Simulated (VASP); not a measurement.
A run of VASP 6.6.1:

Contents of INCAR:

```
SYSTEM = NaOs3
PREC = Accurate
ENCUT = 600
EDIFF = 1E-6
ISMEAR = 0
SIGMA = 0.1
LREAL = .False.
LASPH = .True.
NELM = 120
ALGO = Normal
ISIF = 2
LWAVE = .False.
LCHARG = .True.
GGA = PE
LELF = .True.
LVHAR = .True.
NBANDS = 24
GGA_COMPAT = .False.
```

The input KPOINTS:

```
Automatic mesh
0
Gamma
  14 14 14
  0 0 0
```

The input POSCAR:

```
NaOs3
1.0
    0.0000000000      3.0880035107      3.0880035107
    3.0880035107      0.0000000000      3.0880035107
    3.0880035107      3.0880035107      0.0000000000
Na Os
1 3
Direct
    0.0000000000      0.0000000000      0.0000000000
    0.5000000000      0.5000000000      0.5000000000
    0.2500000000      0.2500000000      0.2500000000
    0.7500000000      0.7500000000      0.7500000000
```

Potentials or basis: VASP PAW PBE potentials, release 64 (Na_pv, Os).

Launch:

```sh
$ cat potpaw_PBE.64/Na_pv/POTCAR potpaw_PBE.64/Os/POTCAR > POTCAR
$ mpirun -np 1 vasp_std > vasp.out
```

Hardware: 1 thread of Intel Xeon 8481C, on a shared host.

**Question.** Estimate the wall time of this run.

**Answer.** It took 3.4 min on 1 thread of Intel Xeon 8481C, with other jobs on the host, peak memory 0.31 GiB. Counts: scf iterations 14, k points 104.
